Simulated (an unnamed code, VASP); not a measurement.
**One calculation of TaBi, two programs**

Contents of INCAR:

```
SYSTEM = TaBi
PREC = Accurate
ENCUT = 520
EDIFF = 1E-6
ISMEAR = 0
SIGMA = 0.05
LREAL = .FALSE.
LASPH = .TRUE.
NELM = 60
ALGO = Fast
ISIF = 2
LWAVE = .FALSE.
LCHARG = .FALSE.
GGA = PE
NBANDS = 20
```

Contents of KPOINTS:

```
Automatic mesh
0
G
  10 10 10
  0 0 0
```

POSCAR

```
TaBi
1.0
    0.0000000000      3.2304824722      3.2304824722
    3.2304824722      0.0000000000      3.2304824722
    3.2304824722      3.2304824722      0.0000000000
Ta Bi
1 1
Direct
    0.0000000000      0.0000000000      0.0000000000
    0.2469044872      0.2530955128      0.2530955128
```

Input for the unnamed code:

```yaml
crystal:
  lattice:
    - [0.0, 3.2304824722, 3.2304824722]
    - [3.2304824722, 0.0, 3.2304824722]
    - [3.2304824722, 3.2304824722, 0.0]
  atoms:
    - { symbol: Ta, position: [0.0, 0.0, 0.0] }
    - { symbol: Bi, position: [0.2469044872, 0.2530955128, 0.2530955128] }
basis:
  ecutwfc: 420
  ecutrho_ratio: 4
kpoints:
  mp_grid: { grid: [10, 10, 10] }
hamiltonian:
  xc: pbe
scf:
  occupations: { method: gaussian, width: 0.05 }
output:
  forces: true
  stress: true
  eigenvalues: true
```

Alike in both runs: task single point; functional PBE; k mesh 10 × 10 × 10; occupations gaussian, width 0.05 eV; no spin polarisation.

```csv
,VASP,unnamed code
version,VASP 6.6.1,unnamed code
potentials or method,"VASP PAW PBE potentials, release 64 (Ta_pv, Bi_d)","scalar-relativistic, plane waves, PAW"
plane-wave cutoff (eV),520,420
valence electrons in the cell,26,28
```

|  | VASP | unnamed code | unnamed code less VASP |
| --- | --- | --- | --- |
| gap on the k mesh at the Fermi level (eV) | none | none | - |
| pressure (GPa) | -0.1 | 0.0 | +0.07 |
| traceless stress, the component that is largest in VASP (GPa) | -0.69 | -0.69 | -0.002 |
| rms of the force components (eV/Å) | 0.087 | 0.088 | +0.0004 |

Atom by atom the forces differ by 0.000 eV/Å (rms over components). A gap of «none» marks a metal or a gap that the smearing closes. VASP's potentials hold 26 valence electrons a cell and the unnamed code's 28, so a difference there can come from the potentials and not from the codes.

Spin-orbit coupling is off throughout.

Cost of the runs:

|  | unnamed code | VASP |
| --- | --- | --- |
| wall time | 8.8 s | not given |
| run on | 2 threads | 1 core |
| processor | Arm Neoverse V2 | AMD EPYC 7R43 (Zen 3) |
| launch command | `dft run input.yaml --threads 2 --pin off --max-ram 2662MiB --backend cpu --events-out ev --progress --plain --runs-dir out` | `mpirun -np 1 vasp_std > vasp.out` |

Each run was timed once on a shared host, so it is rough. A run may also have computed things that aren't shown. The unnamed code was a development build.
